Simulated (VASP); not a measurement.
# Au in VASP: single point with PBEsol

Aim: the single point of Au with PBEsol.

All numbers are computed with VASP 6.6.1; they aren't measurements. Logs are shortened: lines on timing, memory, paths and dates and some standing lists are left out, and cuts for length are marked.

## Step 1: The cell of the first run

The cell holds a slab with vacuum, 3 atoms: a = 2.888 Å, b = 2.888 Å, c = 19.533 Å, α = 90.00°, β = 90.00°, γ = 90.00°.

## Step 2: Single point, PBEsol

INCAR

```
SYSTEM = Au
PREC     = Accurate       ! precision mode
ENCUT    = 400            ! plane-wave cutoff, eV
EDIFF    = 1E-6           ! SCF threshold, eV
ISMEAR   = 0              ! smearing method
SIGMA    = 0.1            ! smearing width, eV
LREAL    = .False.        ! projectors in reciprocal space
LASPH    = .True.         ! aspherical terms in the spheres
NELM     = 120            ! most SCF steps
ALGO     = Normal         ! electronic algorithm
ISIF     = 2              ! what is computed and relaxed
LWAVE    = .False.        ! write WAVECAR
LCHARG   = .False.        ! write CHGCAR
LDIPOL   = .True.       
IDIPOL   = 3            
DIPOL    = 0.5 0.5 0.308
GGA      = PS             ! functional
NBANDS   = 24             ! bands
GGA_COMPAT= .False.      
NELMDL   = -8
```

KPOINTS

```
Automatic mesh
0
Gamma
  9 9 1
  0 0 0
```

POSCAR

```
Au
1.0
    2.8877312819      0.0000000000      0.0000000000
    0.0000000000      2.8877312819      0.0000000000
    0.0000000000      0.0000000000     19.5329374166
Au
3
Direct
    0.5000000000      0.5000000000      0.2047823077
    0.0000000000      0.0000000000      0.3080165616
    0.5000000000      0.5000000000      0.4112508654
```

Potentials or basis: VASP PAW PBE potentials, release 64 (Au).

Started as:

```
$ cat potpaw_PBE.64/Au/POTCAR > POTCAR
$ mpirun -np 1 vasp_std > vasp.out
```

OUTCAR:

```text
SYSTEM = Au
   PREC = Accurate
   ENCUT = 400
   EDIFF = 1E-6
   ISMEAR = 0
   LREAL = .False.
   LASPH = .True.
   NELM = 120
   ISIF = 2
   GGA = PS
   NELMDL = -8

 ion  position               nearest neighbor table
   1  0.500  0.500  0.205-   2 2.87   2 2.87   2 2.87   2 2.87
   2  0.000  0.000  0.308-   1 2.87   1 2.87   1 2.87   1 2.87   3 2.87   3 2.87   3 2.87   3 2.87

   3  0.500  0.500  0.411-   2 2.87   2 2.87   2 2.87   2 2.87

  LATTYP: Found a simple tetragonal cell.
 ALAT       =     2.8877312819
 C/A-ratio  =     6.7641118615

  Lattice vectors:

 A1 = (   2.8877312819,   0.0000000000,   0.0000000000)
 A2 = (   0.0000000000,   2.8877312819,   0.0000000000)
 A3 = (   0.0000000000,   0.0000000000,  19.5329374166)

Analysis of symmetry for initial positions (statically):
=====================================================================
 Subroutine PRICEL returns:
 Original cell was already a primitive cell.

 Routine SETGRP: Setting up the symmetry group for a
 simple tetragonal supercell.

 Subroutine GETGRP returns: Found 16 space group operations
 (whereof  8 operations were pure point group operations)
 out of a pool of 16 trial point group operations.

The static configuration has the point symmetry C_4v.
 The point group associated with its full space group is D_4h.

Analysis of symmetry for dynamics (positions and initial velocities):
=====================================================================
 Subroutine PRICEL returns:
 Original cell was already a primitive cell.

 Routine SETGRP: Setting up the symmetry group for a
 simple tetragonal supercell.

 Subroutine GETGRP returns: Found 16 space group operations
 (whereof  8 operations were pure point group operations)
 out of a pool of 16 trial point group operations.

The dynamic configuration has the point symmetry C_4v.
 The point group associated with its full space group is D_4h.

 Subroutine INISYM returns: Found 16 space group operations
 (whereof  8 operations are pure point group operations),
 and found     1 'primitive' translations

----------------------------------------------------------------------------------------

                                     Primitive cell

  volume of cell :     162.8850

  direct lattice vectors                    reciprocal lattice vectors
     2.887731282  0.000000000  0.000000000     0.346292609  0.000000000  0.000000000
     0.000000000  2.887731282  0.000000000     0.000000000  0.346292609  0.000000000
     0.000000000  0.000000000 19.532937417     0.000000000  0.000000000  0.051195577

  length of vectors
     2.887731282  2.887731282 19.532937417     0.346292609  0.346292609  0.051195577

  position of ions in fractional coordinates (direct lattice)
     0.500000000  0.500000000  0.204782308
     0.000000000  0.000000000  0.308016562
     0.500000000  0.500000000  0.411250865

  ion indices of the primitive-cell ions
   primitive index   ion index
                 1           1
                 2           2
                 3           3

----------------------------------------------------------------------------------------

 KPOINTS: Automatic mesh

Automatic generation of k-mesh.
 Grid dimensions read from file:
 generate k-points for:    9    9    1

 Generating k-lattice:

  Cartesian coordinates                     Fractional coordinates (reciprocal lattice)
     0.038476957  0.000000000  0.000000000     0.111111111  0.000000000  0.000000000
     0.000000000  0.038476957  0.000000000     0.000000000  0.111111111  0.000000000
     0.000000000  0.000000000  0.051195577     0.000000000  0.000000000  1.000000000

  Length of vectors
     0.038476957  0.038476957  0.051195577

  Shift w.r.t. Gamma in fractional coordinates (k-lattice)
     0.000000000  0.000000000  0.000000000

 Subroutine IBZKPT returns following result:
 ===========================================

 Found     15 irreducible k-points:

 Following reciprocal coordinates:
            Coordinates               Weight
  0.000000  0.000000  0.000000      1.000000
  0.111111  0.000000  0.000000      4.000000
  0.222222  0.000000  0.000000      4.000000
  0.333333  0.000000  0.000000      4.000000
  0.444444  0.000000  0.000000      4.000000
  0.111111  0.111111  0.000000      4.000000
  0.222222  0.111111  0.000000      8.000000
  0.333333  0.111111  0.000000      8.000000
  0.444444  0.111111  0.000000      8.000000
  0.222222  0.222222  0.000000      4.000000
  0.333333  0.222222  0.000000      8.000000
  0.444444  0.222222  0.000000      8.000000
  0.333333  0.333333  0.000000      4.000000
  0.444444  0.333333  0.000000      8.000000
  0.444444  0.444444  0.000000      4.000000
   k-points           NKPTS =     15   k-points in BZ     NKDIM =     15   number of bands    NBANDS=     24
   number of dos      NEDOS =    301   number of ions     NIONS =      3
   total plane-waves  NPLWV =  51200
   dimension x,y,z NGX =    20 NGY =   20 NGZ =  128
   dimension x,y,z NGXF=    40 NGYF=   40 NGZF=  256
   ions per type =               3
   NGX,Y,Z   is equivalent  to a cutoff of  11.51, 11.51, 10.89 a.u.
   NGXF,Y,Z  is equivalent  to a cutoff of  23.03, 23.03, 21.79 a.u.
 SYSTEM =  Au
   PREC   = accura    normal or accurate (medium, high low for compatibility)
   ISTART =      0    job   : 0-new  1-cont  2-samecut
   ICHARG =      2    charge: 1-file 2-atom 10-const
   ISPIN  =      1    spin polarized calculation?
   LNONCOLLINEAR =      F non collinear calculations
   LSORBIT =      F    spin-orbit coupling
   LASPH  =      T    aspherical Exc in radial PAW
   ENCUT  =  400.0 eV  29.40 Ry    5.42 a.u.   4.71  4.71 31.85*2*pi/ulx,y,z
   NELM   =    120;   NELMIN=  2; NELMDL= -8     # of ELM steps
   EDIFF  = 0.1E-05   stopping-criterion for ELM
   LREAL  =      F    real-space projection
   EDIFFG = 0.1E-04   stopping-criterion for IOM
   NSW    =      0    number of steps for IOM
   IBRION =     -1    ionic relax: 0-MD 1-quasi-New 2-CG
   NFREE  =      0    steps in history (QN), initial steepest desc. (CG)
   ISIF   =      2    stress and relaxation
   ISYM   =      2    0-nonsym 1-usesym 2-fastsym
   POTIM  = 0.5000    time-step for ionic-motion
   TEBEG  =    0.0;   TEEND  =   0.0 temperature during run
   PSTRESS=    0.0 pullay stress
   NELECT =      33.0000    total number of electrons
   NUPDOWN=      -1.0000    fix difference up-down
   EMIN   =  10.00;   EMAX   =-10.00  energy-range for DOS
   EFERMI =   0.00;   METHOD = LEGACY
   ISMEAR =     0;   SIGMA  =   0.10  broadening in eV -4-tet -1-fermi 0-gaus
   EFERMI_NEDOS =   21; number of points for ismear=-14 and -15
   IALGO  =     38    algorithm
   IMIX   =      4    mixing-type and parameters
     AMIX     =   0.40;   BMIX     =  1.00
     AMIX_MAG =   1.60;   BMIX_MAG =  1.00
  volume/ion in A,a.u.               =      54.30       366.40
  Fermi-wavevector in a.u.,A,eV,Ry     =   0.961507  1.816985 12.578527  0.924496
  Thomas-Fermi vector in A             =   2.090885
   LORBIT       =      0    0 simple, 1 ext, 2 COOP (PROOUT), +10 PAW based schemes
   GGA     = PS    functional components
   LHFCALC =     F    Hartree Fock is set to
   AEXX    =    0.0000 exact exchange contribution
   IVDW    =     0    specifies the selected vdW correction
   LEPSILON=     F    determine dielectric tensor
   LRPA    =     F    only Hartree local field effects (RPA)
 non-spin polarized calculation
 Gauss-broadening in eV      SIGMA  =   0.10
  energy-cutoff  :      400.00
  volume of cell :      162.89
 maximum number of plane-waves:      2987
 NGX is ok and might be reduce to    20

 dipolmoment           0.000000      0.000000     -0.000001 electrons x Angstroem

 number of electron      32.9999985 magnetization

 dipolmoment           0.000000      0.000000      0.000000 electrons x Angstroem

 Free energy of the ion-electron system (eV)
  ---------------------------------------------------
  ext. energy  EPLUGINS =         0.00000000
  ---------------------------------------------------
  free energy    TOTEN  =       -10.50698065 eV

  energy without entropy =      -10.49897451  energy(sigma->0) =      -10.50297758

 E-fermi :  -0.8870     XC(G=0):  -4.8949

 val. band max:       -0.9522095512   @ k =   0.4444   0.2222   0.0000
 cond. band min:      -0.8215006295   @ k =   0.1111   0.1111   0.0000
 fundamental gap:      0.1307089218
 Fermi energy:        -0.8870127062

 k-point     1 :       0.0000    0.0000    0.0000
  band No.  band energies     occupation
      1      -9.5264      2.00000
      2      -7.2819      2.00000
      3      -7.1426      2.00000
      4      -6.9158      2.00000
      5      -5.9247      2.00000
      6      -5.2861      2.00000
[... 16 lines left out ...]
     23       7.2479      0.00000
     24       8.0101      0.00000

 k-point     2 :       0.1111    0.0000    0.0000
  band No.  band energies     occupation
      1      -9.2614      2.00000
      2      -7.0857      2.00000
      3      -6.9801      2.00000
      4      -6.7366      2.00000
      5      -5.8052      2.00000
      6      -5.1653      2.00000
[... 16 lines left out ...]
     23       7.4806      0.00000
     24       7.9539      0.00000

 k-point     3 :       0.2222    0.0000    0.0000
  band No.  band energies     occupation
      1      -8.5659      2.00000
      2      -6.8821      2.00000
      3      -6.7292      2.00000
      4      -6.1172      2.00000
      5      -5.2199      2.00000
      6      -4.9754      2.00000
[... 16 lines left out ...]
     23       6.5471      0.00000
     24       7.9892      0.00000
[... 271 lines left out ...]
 k-point    14 :       0.4444    0.3333    0.0000
  band No.  band energies     occupation
      1      -6.7805      2.00000
      2      -6.6089      2.00000
      3      -6.5169      2.00000
      4      -6.3948      2.00000
      5      -5.5134      2.00000
      6      -5.3098      2.00000
[... 16 lines left out ...]
     23       8.1867      0.00000
     24       9.0001      0.00000

 k-point    15 :       0.4444    0.4444    0.0000
  band No.  band energies     occupation
      1      -7.0661      2.00000
      2      -6.6899      2.00000
      3      -6.6465      2.00000
      4      -6.6417      2.00000
      5      -5.8280      2.00000
      6      -5.0160      2.00000
[... 16 lines left out ...]
     23       7.5034      0.00000
     24       8.4499      0.00000

------------------------ aborting loop because EDIFF is reached ----------------------------------------

 vacuum level on the upper side and lower side of the slab       (xc-potential included)        -0.008        -0.008

  FORCE on cell =-STRESS in cart. coord.  units (eV):
  Direction    XX          YY          ZZ          XY          YZ          ZX
  --------------------------------------------------------------------------------------
  -------------------------------------------------------------------------------------
  Total       -2.7774232     -2.7774232     -0.4010084      0.0000000      0.0000000      0.0000000
  in kB      -27.3194229    -27.3194229     -3.9444184      0.0000000      0.0000000      0.0000000
  external PRESSURE =     -19.5277548 kB  Pullay stress =       0.0000000 kB

 VOLUME and BASIS-vectors are now :
 -----------------------------------------------------------------------------
  energy-cutoff  :      400.00
  volume of cell :      162.89
      direct lattice vectors                 reciprocal lattice vectors
     2.887731282  0.000000000  0.000000000     0.346292609  0.000000000  0.000000000
     0.000000000  2.887731282  0.000000000     0.000000000  0.346292609  0.000000000
     0.000000000  0.000000000 19.532937417     0.000000000  0.000000000  0.051195577

 POSITION                                       TOTAL-FORCE (eV/Angst)
 -----------------------------------------------------------------------------------
      1.44387      1.44387      4.00000         0.000000      0.000000      0.091203
      0.00000      0.00000      6.01647        -0.000000      0.000000      0.000000
      1.44387      1.44387      8.03294         0.000000     -0.000000     -0.091203
 -----------------------------------------------------------------------------------
    total drift:                               -0.000000     -0.000000     -0.000729

  FREE ENERGIE OF THE ION-ELECTRON SYSTEM (eV)
  ---------------------------------------------------
  free  energy   TOTEN  =       -10.5069806467 eV

  energy  without entropy=      -10.4989745149  energy(sigma->0) =      -10.50297758

 vacuum level on the upper side and lower side of the slab         4.456         4.456
```

Run time: 80 s. Hardware: 1 thread of Intel Xeon 8481C, shared host; peak memory 0.22 GiB.

Results:

| Quantity | Value |
| --- | --- |
| Free energy | -10.5070 eV |
| Largest force | 0.091 eV/Å |
| Band gap on the k mesh | zero (an odd number of electrons rules out a gap without spin polarisation) |

Forces in eV/Å, atoms in the order of the input:
```
Au   0.000  0.000  0.091
Au   0.000  0.000  0.000
Au   0.000  0.000 -0.091
```

Caveat: the PAW data sets were made with another functional, which shifts forces and pressure a little; spin-orbit coupling is left out, which moves the levels of the heavy elements.

The gap in the log of VASP goes by the Fermi energy; the results here count the filled bands.